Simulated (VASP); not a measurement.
A run of VASP 6.6.1 is set up as follows.

File INCAR:

```
ALGO = Normal ; EDIFF = 1E-6
ENCUT = 600 ; GGA = PE
GGA_COMPAT = False ; ISIF = 2
ISMEAR = -1 ; LASPH = True
LCHARG = True ; LELF = True
LREAL = False ; LVHAR = True
LWAVE = False ; NBANDS = 16
NELM = 120 ; PREC = Accurate
SIGMA = 0.03
```

The input KPOINTS:

```
k-points
0
Gamma
  15 15 4
```

The input POSCAR:

```
C
1.0
    2.4665665061      0.0000000000      0.0000000000
   -1.2332832531      2.1361092544      0.0000000000
    0.0000000000      0.0000000000      8.5267424969
C
4
Direct
    1.0000000000      1.0000000000      0.2500000000
    0.0000000000      0.0000000000      0.7500000000
    0.3333333333      0.6666666667      0.2500000000
    0.6666666667      0.3333333333      0.7500000000
```

Potentials or basis: VASP PAW PBE potentials, release 64 (C).

Command:

```sh
$ cat potpaw_PBE.64/C/POTCAR > POTCAR
$ mpirun -np 1 vasp_std > vasp.out
```

(1) Predict the pressure.

(2) Predict the band gap on the k mesh.

## Answers

(1) 0.0 GPa.

(2) zero (filled and empty bands touch).

Caveat: this functional lacks dispersion, which binds layers or chains, so the pressure and a relaxed spacing across them are unreliable.

The PBE single point behind this (4 atoms in its input) took 47 s (wall time) on one MPI rank of Intel Xeon 8481C. The host was shared with other jobs, which can slow a run.
